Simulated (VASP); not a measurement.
# Al36H (a cell with a defect) in VASP: further runs

Runs on Al36H (a cell with a defect). Level: PBE. Tasks: single point.

Program: VASP 6.6.1. These are calculated values, not measurements. Logs are shortened: lines on timing, memory, paths and dates and some standing lists are left out, and cuts for length are marked.

### 1 The cell of the first run

The cell holds a defect, 37 atoms: a = 8.568 Å, b = 8.568 Å, c = 11.424 Å, α = 60.00°, β = 60.00°, γ = 60.00°.

### 2 Single point, PBE

The input, INCAR:

```
ALGO = Normal ; EDIFF = 1E-6
ENCUT = 400 ; GGA = PE
GGA_COMPAT = F ; ISIF = 2
ISMEAR = 1 ; LASPH = T
LCHARG = F ; LREAL = Auto
LWAVE = F ; NBANDS = 78
NELM = 120 ; PREC = Accurate
SIGMA = 0.1
```

The input, KPOINTS:

```
k-points
0
Gamma
  1 1 1
```

The input, POSCAR:

```
Al36H
1.0
    0.0000000000      6.0583944000      6.0583944000
    6.0583944000      0.0000000000      6.0583944000
    8.0778592000      8.0778592000      0.0000000000
Al H
36 1
Direct
    0.0008451909      0.0022320270      0.0001775842
    0.0077336497      0.0025454764      0.2473719151
    0.0038186685      0.0023583806      0.4960732665
    0.0014435343      0.0024485860      0.7481107742
    0.0014172072      0.3271242955      0.0053059850
   -0.0011405662      0.3378398409      0.2489704203
   -0.0059931721      0.3351582723      0.4985204496
    0.0037816125      0.3286216394      0.7485860239
    0.0013606740      0.6683803055      0.0006382260
    0.0010393843      0.6715058036      0.2476699520
    0.0030840680      0.6733435017      0.4955554932
    0.0046119480      0.6669691230      0.7465704527
    0.3275034389      0.0019452349      0.0042797230
    0.3331124332      0.0001864355      0.2495133240
    0.3352077904     -0.0051881733      0.4995568628
    0.3272452847      0.0047720564      0.7499485755
    0.3323256736      0.3410182407      0.0018139707
    0.3298203068      0.3368403186      0.2450930935
    0.3191323265      0.3313753393      0.4903362886
    0.3237101071      0.3317868345      0.7713739923
    0.3247799450      0.6749058794      0.0000315678
    0.3357546349      0.6659710038      0.2494345284
    0.3380385734      0.6732980276      0.4964009524
    0.3367690951      0.6703348663      0.7467733530
    0.6636940804      0.0022775836      0.0033939066
    0.6707541193      0.0024636891      0.2458075773
    0.6697681320      0.0034968836      0.4960605775
    0.6689106440      0.0017658969      0.7484176624
    0.6696198253      0.3335466242     -0.0013763548
    0.6666337206      0.3352686976      0.2497124486
    0.6677139573      0.3400959667      0.4980508326
    0.6731866945      0.3333890742      0.7471966706
    0.6663232423      0.6689637109     -0.0017987439
    0.6642942394      0.6643488743      0.2525117670
    0.6659851990      0.6737181059      0.4978640876
    0.6694395796      0.6693745458      0.7478301924
    0.4083094194      0.3211399542      0.6019675980
```

Potentials or basis: VASP PAW PBE potentials, release 64 (Al, H).

On the command line:

```sh
cat potpaw_PBE.64/Al/POTCAR potpaw_PBE.64/H/POTCAR > POTCAR
mpirun -np 1 vasp_gam > vasp.out
```

OUTCAR:

```text
EDIFF = 1E-6
   ENCUT = 400
   GGA = PE
   ISIF = 2
   ISMEAR = 1
   LASPH = T
   LREAL = Auto
   NELM = 120
   PREC = Accurate

 ion  position               nearest neighbor table
   1  0.001  0.002  0.000-  21 2.79   5 2.82  26 2.82  13 2.82  16 2.83  10 2.83   8 2.84  29 2.84
                             2 2.86   9 2.86  25 2.87   4 2.88
   2  0.008  0.003  0.247-  13 2.76   5 2.77  14 2.79   3 2.82  11 2.83   6 2.84  22 2.85   1 2.86
                            10 2.86  27 2.87  30 2.89  26 2.90
   3  0.004  0.002  0.496-  14 2.82   2 2.82   7 2.82  11 2.83  15 2.83  23 2.84   6 2.85  27 2.86
                            12 2.87   4 2.87  28 2.88  31 2.89
   4  0.001  0.002  0.748-   8 2.81  16 2.81  32 2.82  15 2.85  28 2.85   7 2.85  24 2.86   3 2.87
                            12 2.87   9 2.87   1 2.88  25 2.91
   5  0.001  0.327  0.005-  20 2.72   2 2.77  13 2.79   1 2.82   6 2.82  30 2.83  29 2.85  17 2.88
                             9 2.90  33 2.90   8 2.92  12 2.93
   6  0.999  0.338  0.249-  18 2.81   7 2.82   5 2.82  34 2.83   9 2.83  17 2.84  31 2.84   2 2.84
                             3 2.85  30 2.85  10 2.86  14 2.88
   7  0.994  0.335  0.499-  19 2.72  31 2.78  32 2.80   6 2.82   3 2.82   4 2.85  35 2.86   8 2.87
                            10 2.87  18 2.89  15 2.92  11 2.92
   8  0.004  0.329  0.749-  16 2.77   4 2.81  32 2.82  19 2.83   1 2.84  29 2.86   7 2.87  12 2.89
                            36 2.89  20 2.89   5 2.92  11 2.92
   9  0.001  0.668  0.001-  21 2.80  17 2.82  10 2.83   6 2.83   1 2.86   4 2.87  25 2.88  33 2.88
[... 40 lines left out ...]
                            30 2.86  18 2.86  36 2.87  21 2.94
  30  0.667  0.335  0.250-  34 2.83  27 2.83   5 2.83  22 2.83   6 2.85  26 2.86  31 2.86  29 2.86
                            33 2.87  19 2.87   2 2.89  18 2.91
  31  0.668  0.340  0.498-  37 1.98   7 2.78  34 2.79  23 2.84  32 2.84   6 2.84  35 2.85  30 2.86
                            28 2.88  27 2.89   3 2.89  20 3.04  19 3.07
  32  0.673  0.333  0.747-   7 2.80   8 2.82   4 2.82  31 2.84  28 2.85  29 2.86  36 2.87  20 2.87
                            35 2.88  25 2.88  24 2.88  17 2.92
  33  0.666  0.669  0.998-  36 2.85  22 2.85  28 2.85  29 2.86  30 2.87  25 2.87  34 2.88  13 2.88
                             9 2.88  12 2.89  21 2.89   5 2.90
  34  0.664  0.664  0.253-  23 2.79  31 2.79  30 2.83  22 2.83   6 2.83  35 2.85  14 2.86  25 2.87
                            33 2.88   9 2.88  26 2.89  10 2.89
  35  0.666  0.674  0.498-  15 2.79  23 2.82  27 2.83  24 2.83  26 2.85  31 2.85  34 2.85  36 2.85
                             7 2.86  10 2.86  11 2.87  32 2.88
  36  0.669  0.669  0.748-  33 2.85  28 2.85  35 2.85  24 2.85  12 2.85  32 2.87  27 2.87  11 2.87
                            29 2.87   8 2.89  16 2.90  21 2.92
  37  0.408  0.321  0.602-  20 1.73  19 1.74  31 1.98

  LATTYP: Found a base centered monoclinic cell.
 ALAT       =    14.8399749405
 B/A-ratio  =     0.5773502692
 C/A-ratio  =     0.7698003589
 COS(beta)  =    -0.5773502692

  Lattice vectors:

 A1 = (   0.0000000000,  -6.0583944000,  -6.0583944000)
 A2 = (  -6.0583944000,   0.0000000000,  -6.0583944000)
 A3 = (   8.0778592000,   8.0778592000,   0.0000000000)

Analysis of symmetry for initial positions (statically):
=====================================================================
 Subroutine PRICEL returns:
 Original cell was already a primitive cell.

 Routine SETGRP: Setting up the symmetry group for a
 base centered monoclinic supercell.

 Subroutine GETGRP returns: Found  1 space group operations
 (whereof  1 operations were pure point group operations)
 out of a pool of  4 trial point group operations.

The static configuration has the point symmetry C_1 .

Analysis of symmetry for dynamics (positions and initial velocities):
=====================================================================
 Subroutine PRICEL returns:
 Original cell was already a primitive cell.

 Routine SETGRP: Setting up the symmetry group for a
 base centered monoclinic supercell.

 Subroutine GETGRP returns: Found  1 space group operations
 (whereof  1 operations were pure point group operations)
 out of a pool of  4 trial point group operations.

The dynamic configuration has the point symmetry C_1 .

 Subroutine INISYM returns: Found  1 space group operations
 (whereof  1 operations are pure point group operations),
 and found     1 'primitive' translations

----------------------------------------------------------------------------------------

                                     Primitive cell

  volume of cell :     592.9818

  direct lattice vectors                    reciprocal lattice vectors
[... 87 lines left out ...]

 KPOINTS: k-points

Automatic generation of k-mesh.
 Grid dimensions read from file:
 generate k-points for:    1    1    1

 Generating k-lattice:

  Cartesian coordinates                     Fractional coordinates (reciprocal lattice)
    -0.082530117  0.082530117  0.082530117     1.000000000  0.000000000  0.000000000
     0.082530117 -0.082530117  0.082530117     0.000000000  1.000000000  0.000000000
     0.061897588  0.061897588 -0.061897588     0.000000000  0.000000000  1.000000000

  Length of vectors
     0.142946356  0.142946356  0.107209767

  Shift w.r.t. Gamma in fractional coordinates (k-lattice)
     0.000000000  0.000000000  0.000000000

 Subroutine IBZKPT returns following result:
 ===========================================

 Found      1 irreducible k-points:

 Following reciprocal coordinates:
            Coordinates               Weight
  0.000000  0.000000  0.000000      1.000000
   k-points           NKPTS =      1   k-points in BZ     NKDIM =      1   number of bands    NBANDS=     78
   number of dos      NEDOS =    301   number of ions     NIONS =     37
   total plane-waves  NPLWV = 250880
   dimension x,y,z NGX =    56 NGY =   56 NGZ =   80
   dimension x,y,z NGXF=   112 NGYF=  112 NGZF=  160
   ions per type =              36   1
   NGX,Y,Z   is equivalent  to a cutoff of  10.87, 10.87, 11.64 a.u.
   NGXF,Y,Z  is equivalent  to a cutoff of  21.73, 21.73, 23.28 a.u.
 SYSTEM =  unknown system
   PREC   = accura    normal or accurate (medium, high low for compatibility)
   ISTART =      0    job   : 0-new  1-cont  2-samecut
   ICHARG =      2    charge: 1-file 2-atom 10-const
   ISPIN  =      1    spin polarized calculation?
   LNONCOLLINEAR =      F non collinear calculations
   LSORBIT =      F    spin-orbit coupling
   LASPH  =      T    aspherical Exc in radial PAW
   ENCUT  =  400.0 eV  29.40 Ry    5.42 a.u.  13.97 13.97 18.63*2*pi/ulx,y,z
   NELM   =    120;   NELMIN=  2; NELMDL= -5     # of ELM steps
   EDIFF  = 0.1E-05   stopping-criterion for ELM
   LREAL  =      T    real-space projection
   EDIFFG = 0.1E-04   stopping-criterion for IOM
   NSW    =      0    number of steps for IOM
   IBRION =     -1    ionic relax: 0-MD 1-quasi-New 2-CG
   NFREE  =      0    steps in history (QN), initial steepest desc. (CG)
   ISIF   =      2    stress and relaxation
   ISYM   =      2    0-nonsym 1-usesym 2-fastsym
   POTIM  = 0.5000    time-step for ionic-motion
   TEBEG  =    0.0;   TEEND  =   0.0 temperature during run
   PSTRESS=    0.0 pullay stress
   NELECT =     109.0000    total number of electrons
   NUPDOWN=      -1.0000    fix difference up-down
   EMIN   =  10.00;   EMAX   =-10.00  energy-range for DOS
   EFERMI =   0.00;   METHOD = LEGACY
   ISMEAR =     1;   SIGMA  =   0.10  broadening in eV -4-tet -1-fermi 0-gaus
   EFERMI_NEDOS =   21; number of points for ismear=-14 and -15
   IALGO  =     38    algorithm
   IMIX   =      4    mixing-type and parameters
     AMIX     =   0.40;   BMIX     =  1.00
     AMIX_MAG =   1.60;   BMIX_MAG =  1.00
  volume/ion in A,a.u.               =      16.03       108.15
  Fermi-wavevector in a.u.,A,eV,Ry     =   0.930829  1.759012 11.788666  0.866443
  Thomas-Fermi vector in A             =   2.057258
   LORBIT       =      0    0 simple, 1 ext, 2 COOP (PROOUT), +10 PAW based schemes
   GGA     = PE    functional components
   LHFCALC =     F    Hartree Fock is set to
   AEXX    =    0.0000 exact exchange contribution
   IVDW    =     0    specifies the selected vdW correction
   LEPSILON=     F    determine dielectric tensor
   LRPA    =     F    only Hartree local field effects (RPA)
 non-spin polarized calculation
 Methfessel and Paxton  Order N= 1 SIGMA  =   0.10
  energy-cutoff  :      400.00
  volume of cell :      592.98
 maximum number of plane-waves:      5380
 NGX is ok and might be reduce to    54

 number of electron     109.0000000 magnetization

 Free energy of the ion-electron system (eV)
  ---------------------------------------------------
  ext. energy  EPLUGINS =         0.00000000
  ---------------------------------------------------
  free energy    TOTEN  =      -133.32876313 eV

  energy without entropy =     -133.33423181  energy(sigma->0) =     -133.33058602

 E-fermi :   8.4070     XC(G=0): -10.2173

 val. band max:        8.0134485004   @ k =   0.0000   0.0000   0.0000
 cond. band min:       8.4161874455   @ k =   0.0000   0.0000   0.0000
 fundamental gap:      0.4027389451
 Fermi energy:         8.4070128803

 k-point     1 :       0.0000    0.0000    0.0000
  band No.  band energies     occupation
      1      -3.2110      2.00000
      2      -1.6689      2.00000
      3      -1.4383      2.00000
      4      -0.8519      2.00000
      5      -0.4482      2.00000
      6      -0.3477      2.00000
[... 58 lines left out ...]
     65       9.0665     -0.00000
     66       9.3199     -0.00000
 [bands above 66 left out]

------------------------ aborting loop because EDIFF is reached ----------------------------------------

  FORCE on cell =-STRESS in cart. coord.  units (eV):
  Direction    XX          YY          ZZ          XY          YZ          ZX
  --------------------------------------------------------------------------------------
  -------------------------------------------------------------------------------------
  Total       -0.7313020     -0.6822985     13.4463349    -35.2793230     35.0320015     34.0768102
  in kB       -1.9759046     -1.8435020     36.3306482    -95.3211922     94.6529543     92.0721232
  external PRESSURE =      10.8370805 kB  Pullay stress =       0.0000000 kB

 VOLUME and BASIS-vectors are now :
 -----------------------------------------------------------------------------
  energy-cutoff  :      400.00
  volume of cell :      592.98
      direct lattice vectors                 reciprocal lattice vectors
     0.000000000  6.058394400  6.058394400    -0.082530117  0.082530117  0.082530117
     6.058394400  0.000000000  6.058394400     0.082530117 -0.082530117  0.082530117
     8.077859200  8.077859200  0.000000000     0.061897588  0.061897588 -0.061897588

 POSITION                                       TOTAL-FORCE (eV/Angst)
 -----------------------------------------------------------------------------------
      0.01496      0.00655      0.01864        -0.000559     -0.000047      0.001299
      2.01366      2.04509      0.06228        -0.000559     -0.000187      0.001055
      4.02150      4.03034      0.03742         0.000050      0.000542      0.001450
      6.05797      6.05188      0.02358        -0.000329      0.000995      0.000628
      2.02471      0.05145      1.99043         0.000682      0.000235     -0.000648
      4.05792      8.06263      8.09825         0.000827      0.000603     -0.000105
[... 29 lines left out ...]
     10.09620     10.09660      8.11106         0.000076      0.000060      0.000330
      6.80820      7.33631      4.41929        -0.001178      0.001467      0.000983
 -----------------------------------------------------------------------------------
    total drift:                               -0.003364     -0.003028      0.004490

  FREE ENERGIE OF THE ION-ELECTRON SYSTEM (eV)
  ---------------------------------------------------
  free  energy   TOTEN  =      -133.3287631314 eV

  energy  without entropy=     -133.3342318078  energy(sigma->0) =     -133.33058602
```

Run time: 2.7 min. Hardware: 1 thread of Intel Xeon 8481C, shared host; peak memory 0.49 GiB.

Results:

```yaml
Free_energy: -133.3288 eV
Pressure: 1.1 GPa
Largest_force: 0.006 eV/Å
Band_gap_on_the_k_mesh: zero (an odd number of electrons rules out a gap without spin polarisation)
```

Forces in eV/Å, atoms in the order of the input:
```
Al  -0.001  0.000  0.001
Al  -0.001  0.000  0.001
Al   0.000  0.001  0.001
Al   0.000  0.001  0.001
Al   0.001  0.000 -0.001
Al   0.001  0.001  0.000
Al  -0.001 -0.001 -0.001
Al  -0.001  0.000 -0.002
Al   0.000 -0.001  0.000
Al   0.000  0.000  0.000
Al   0.000  0.000  0.000
Al  -0.001  0.000  0.000
Al   0.000  0.000  0.000
Al   0.000  0.002 -0.002
Al   0.000  0.001 -0.002
Al   0.001 -0.001 -0.002
Al   0.002  0.000  0.001
Al   0.000 -0.001  0.000
Al  -0.003 -0.005 -0.002
Al   0.004  0.002 -0.002
Al   0.000  0.000  0.001
Al   0.000  0.000  0.001
Al  -0.001 -0.001  0.002
Al   0.000  0.000  0.001
Al   0.000  0.001  0.000
Al  -0.001  0.000  0.000
Al   0.001 -0.001  0.001
Al   0.000 -0.001  0.000
Al   0.000 -0.001  0.001
Al   0.001  0.001  0.000
Al   0.000  0.000  0.001
Al  -0.001  0.000  0.001
Al   0.000  0.000 -0.001
Al   0.000  0.000 -0.002
Al   0.000  0.000  0.000
Al   0.000  0.000  0.000
H   -0.001  0.001  0.001
```

Stress tensor (GPa, compression positive):
```
-0.20 -9.53  9.21
-9.53 -0.18  9.47
 9.21  9.47  3.63
```

Caveat: the k points lie up to 0.90 Å⁻¹ apart, too coarse for converged energies and pressures of a metal.

### 3 Single point, PBE

The input, INCAR:

```
  PREC = Accurate
  ENCUT = 400
  EDIFF = 1E-6
  ISMEAR = 1
  SIGMA = 0.1
  LREAL = Auto
  LASPH = T
  NELM = 120
  ALGO = Normal
  ISIF = 2
  LWAVE = F
  LCHARG = T
  GGA = PE
  LELF = T
  LVHAR = T
  NBANDS = 78
  GGA_COMPAT = F
```

The input, KPOINTS:

```
regular mesh
0
Gamma
  1 1 1
```

The input, POSCAR:

```
Al36H
1.0
    0.0000000000      6.0583944000      6.0583944000
    6.0583944000      0.0000000000      6.0583944000
    8.0778592000      8.0778592000      0.0000000000
Al H
36 1
Direct
   -0.0036064011      0.0022860842      0.0006009018
    0.0079839635      0.0055300130      0.2453910066
    0.0002225837      0.0073162124      0.4961567664
    0.0009030445      0.0082254467      0.7459850253
   -0.0043065040      0.3339116549      0.0023993362
   -0.0013444156      0.3416784817      0.2483368366
   -0.0039627661      0.3354740325      0.4998552092
    0.0017961029      0.3313406767      0.7492073519
    0.0009627138      0.6710432223     -0.0027441058
   -0.0009905265      0.6705555518      0.2499808365
   -0.0002466825      0.6753664799      0.4967892359
    0.0013794909      0.6684800019      0.7468751746
    0.3305064622      0.0064663172      0.0000885754
    0.3318114285      0.0040589137      0.2492600391
    0.3338056862     -0.0000354054      0.5005347828
    0.3298841852      0.0049093040      0.7501670121
    0.3292333527      0.3417792510     -0.0001767176
    0.3290453490      0.3401976438      0.2476333705
    0.3227314650      0.3349247946      0.5006749189
    0.3252440118      0.3371625162      0.7562465932
    0.3236313734      0.6742711402      0.0004087098
    0.3329987893      0.6699123121      0.2499651145
    0.3361653873      0.6687612645      0.4987881566
    0.3375891144      0.6708937602      0.7453584980
    0.6598750818      0.0058725956      0.0031194527
    0.6656530978      0.0062325094      0.2473959932
    0.6666362791      0.0042553354      0.4989691452
    0.6688582374      0.0027071529      0.7468670660
    0.6635946316      0.3374077132     -0.0006368024
    0.6632877846      0.3334984266      0.2524276482
    0.6648330785      0.3396305793      0.4988466499
    0.6681391525      0.3343109356      0.7471292023
    0.6629509792      0.6683535658      0.0007526128
    0.6652283153      0.6663045080      0.2516346782
    0.6597757155      0.6751883799      0.4996357822
    0.6636294593      0.6712742241      0.7485633075
    0.4656897214      0.2355031558      0.6140285287
```

Potentials or basis: VASP PAW PBE potentials, release 64 (Al, H).

On the command line:

```sh
cat potpaw_PBE.64/Al/POTCAR potpaw_PBE.64/H/POTCAR > POTCAR
mpirun -np 1 vasp_gam > vasp.out
```

Wall time 2.2 min (1 thread of Intel Xeon 8481C, shared host); peak memory 0.49 GiB.

Results (log left out):

* Free energy: -133.4021 eV
* Pressure: 0.9 GPa
* Largest force: 0.305 eV/Å
* Band gap on the k mesh: zero (an odd number of electrons rules out a gap without spin polarisation)

Forces in eV/Å, atoms in the order of the input:
```
Al  -0.011 -0.009  0.016
Al   0.020 -0.008 -0.003
Al   0.002 -0.008  0.001
Al   0.013 -0.008 -0.005
Al   0.000 -0.014  0.024
Al   0.012 -0.016  0.015
Al   0.006  0.018  0.017
Al   0.012 -0.010 -0.010
Al  -0.011 -0.008 -0.002
Al  -0.008  0.005 -0.005
Al   0.004  0.007 -0.021
Al   0.024 -0.002 -0.018
Al  -0.014  0.000  0.033
Al   0.011 -0.011  0.014
Al   0.005  0.016  0.017
Al  -0.006  0.000  0.004
Al   0.003 -0.012 -0.005
Al   0.016 -0.003  0.014
Al   0.014  0.012  0.089
Al  -0.003 -0.037  0.075
Al  -0.014  0.007  0.008
Al  -0.016 -0.015  0.021
Al  -0.014  0.021 -0.015
Al   0.022  0.005  0.008
Al  -0.007 -0.004 -0.001
Al   0.018 -0.018 -0.001
Al  -0.009  0.008 -0.015
Al   0.003  0.007  0.000
Al   0.015 -0.010  0.010
Al  -0.007 -0.018  0.008
Al   0.011 -0.011  0.006
Al   0.003  0.001  0.009
Al  -0.013  0.011 -0.013
Al  -0.005 -0.003  0.025
Al   0.003  0.004 -0.015
Al   0.009  0.000 -0.014
H   -0.089  0.101 -0.274
```

Stress tensor (GPa, compression positive):
```
-0.24 -9.21  9.26
-9.21 -0.25  9.56
 9.26  9.56  3.16
```

Levels at points of the mesh, in eV from the Fermi level:
```tsv
k point	band 53	band 54	band 55	band 56	band 57	band 58
(0.00, 0.00, 0.00)	-1.09	-0.47	0.00	0.05	0.08	0.10
```

Caveat: the k points lie up to 0.90 Å⁻¹ apart, too coarse for converged energies and pressures of a metal.

The gap in the log of VASP goes by the Fermi energy; the results here count the filled bands.